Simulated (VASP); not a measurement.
Runs of VASP 6.6.1 on Br. The structure is that of space group I4/mmm (No. 139), or close to it. The cells are those of the table. 

```tsv
cell	gap on the mesh (eV)	pressure (GPa)
a = 4.107 Å, angles 139.8, 139.8, 58.1°, 1 atom	none	0.0
a = 4.104 Å, angles 139.8, 139.8, 58.1°, 1 atom	none	(a)
a = 4.102 Å, angles 139.9, 139.9, 58.1°, 1 atom	none	0.2
a = 4.098 Å, angles 139.9, 139.9, 58.0°, 1 atom	none	(b)
a = 4.103 Å, angles 139.5, 139.5, 58.6°, 1 atom	none	-0.7
```

Alike in all rows: task single point; level PBEsol; potentials or basis VASP PAW PBE potentials, release 64 (Br); no spin polarisation; k mesh 10 × 10 × 10; cutoff (eV) 500; smearing fermi-dirac 0.15 eV.

Estimate the missing entries.

(a) 0.1; (b) 0.4.

Caveats: the PAW data sets were made with another functional, which shifts forces and pressure a little; an odd number of electrons without spin polarisation forces a metal; a magnetic or distorted state may lie lower.

A k mesh can miss the band edges, and the runs leave out spin-orbit coupling on Br.

A gap of «none» marks levels without a gap at the run's occupations.

Time and hardware: 5 timed runs behind this (PBEsol single point) took 32 to 65 s of wall time each (median 55 s), on one MPI rank of Intel Xeon (Emerald Rapids) or Intel Xeon 8481C. Launch command: `mpirun -np 1 vasp_std > vasp.out`. The hosts were shared, so the times are rough.
